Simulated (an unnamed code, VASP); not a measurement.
**HfB2W3: VASP beside the unnamed code**

INCAR

```
SYSTEM = HfB2W3
PREC = Accurate
ENCUT = 520
EDIFF = 1E-7
ISMEAR = 0
SIGMA = 0.1
LREAL = .FALSE.
LASPH = .TRUE.
NELM = 60
ALGO = Normal
ISIF = 2
LWAVE = .FALSE.
LCHARG = .FALSE.
GGA = PE
NBANDS = 38
```

Contents of KPOINTS:

```
regular mesh
0
G
  6 6 6
  0 0 0
```

POSCAR

```
HfB2W3
1.0
    5.4960105800      0.0000000000      0.0000000000
   -2.7480052900      4.7596847900      0.0000000000
    0.0000000000      0.0000000000      3.1483659800
Hf B W
1 2 3
Direct
    0.0000000000      0.0000000000      0.0000000000
    0.3333333300      0.6666666700      0.0000000000
    0.6666666700      0.3333333300      0.0000000000
    0.5000000000      0.0000000000      0.5000000000
    0.5000000000      0.5000000000      0.5000000000
    0.0000000000      0.5000000000      0.5000000000
```

Input for the unnamed code:

```yaml
crystal:
  lattice:
    - [5.49601058, 0.0, 0.0]
    - [-2.74800529, 4.75968479, 0.0]
    - [0.0, 0.0, 3.14836598]
  atoms:
    - { symbol: Hf, position: [0.0, 0.0, 0.0] }
    - { symbol: B, position: [0.33333333, 0.66666667, 0.0] }
    - { symbol: B, position: [0.66666667, 0.33333333, 0.0] }
    - { symbol: W, position: [0.5, 0.0, 0.5] }
    - { symbol: W, position: [0.5, 0.5, 0.5] }
    - { symbol: W, position: [0.0, 0.5, 0.5] }
basis:
  ecutwfc: 420
kpoints:
  mp_grid: { grid: [6, 6, 6] }
hamiltonian:
  xc: pbe
scf:
  occupations: { method: gaussian, width: 0.1 }
  lower_state_search: "off"
output:
  forces: true
  stress: true
  eigenvalues: true
```

Change from the starting cell: species swapped into the NdB2Rh3 type (P6/mmm, No. 191).

Alike in both runs: task single point; functional PBE; k mesh 6 × 6 × 6; occupations gaussian, width 0.1 eV; no spin polarisation.

|  | VASP | unnamed code |
| --- | --- | --- |
| version | VASP 6.6.1 | unnamed code |
| potentials or method | VASP PAW PBE potentials, release 64 (Hf_pv, B, W_sv) | scalar-relativistic, plane waves, PAW |
| plane-wave cutoff (eV) | 520 | 420 |
| valence electrons in the cell | 58 | 74 |

VASP gave:

| Property | Result |
| --- | --- |
| gap on the k mesh at the Fermi level (eV) | none |
| pressure (GPa) | 9.1 |
| traceless stress, the component that is largest in VASP (GPa) | 4.77 |

Q: Which values does the unnamed code return?

A: gap on the k mesh at the Fermi level (eV): none; pressure (GPa): 9.0; traceless stress, the component that is largest in VASP (GPa): 4.62.

A gap of «none» marks a metal or a gap that the smearing closes. VASP's potentials hold 58 valence electrons a cell and the unnamed code's 74, so a difference there can come from the potentials and not from the codes.

Spin-orbit coupling is off throughout.

Cost of the runs:

|  | VASP | unnamed code |
| --- | --- | --- |
| wall time | not given | 5.8 s |
| run on | 1 core | 1 thread |
| processor | Intel Xeon Platinum 8488C (Sapphire Rapids) | Intel Xeon at 2.7 GHz |
| launch command | `mpirun -np 1 vasp_std > vasp.out` | `dft run input.yaml --threads 1 --pin off --max-ram 2560MiB --backend cpu --events-out ev --progress --plain --runs-dir out` |

Each time is that of a single run on a shared host, so it is rough. A time includes anything else that the run computed. The unnamed code was a development build. These times show the scale of the cost.
